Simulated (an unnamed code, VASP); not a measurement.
**Two plane-wave programs on AlCu3**

```
CELL_PARAMETERS angstrom
0.00000 2.92719 2.92719
2.92719 0.00000 2.92719
2.92719 2.92719 0.00000
ATOMIC_POSITIONS crystal
Al 0.00000 0.00000 0.00000
Cu 0.50000 0.50000 0.50000
Cu 0.25000 0.25000 0.25000
Cu 0.75000 0.75000 0.75000
```

Alike in both runs: task single point; functional r2SCAN; k mesh 12 × 12 × 12; occupations gaussian, width 0.1 eV; no spin polarisation.

|  | VASP | unnamed code |
| --- | --- | --- |
| version | VASP 6.6.1 | unnamed code |
| potentials or method | VASP PAW PBE potentials, release 64 (Al, Cu), cutoff 520 eV | scalar-relativistic, plane waves, PAW |
| valence electrons in the cell | 36 | 60 |

VASP gave:

| Item | Value |
| --- | --- |
| gap on the k mesh at the Fermi level (eV) | none |
| pressure (GPa) | -4.9 |

What did the unnamed code give for the same quantities?

gap on the k mesh at the Fermi level (eV): none; pressure (GPa): -5.2.

VASP's potentials were made for PBE, not for r2SCAN. A gap of «none» marks a metal or a gap that the smearing closes. With one functional, cell and mesh, what is left measures potentials, basis and numerics. VASP's potentials hold 36 valence electrons a cell and the unnamed code's 60, so a difference there can come from the potentials and not from the codes.

Time and hardware:

- unnamed code: 115 s of wall time on 1 thread of an Intel Xeon at 2.7 GHz, started by `dft run input.yaml --threads 1 --pin off --max-ram 2560MiB --backend cpu --events-out ev --progress --plain --runs-dir out`.

Each run was timed once on a shared host, so it is rough. A run may also have computed things that aren't shown. The unnamed code was a development build.
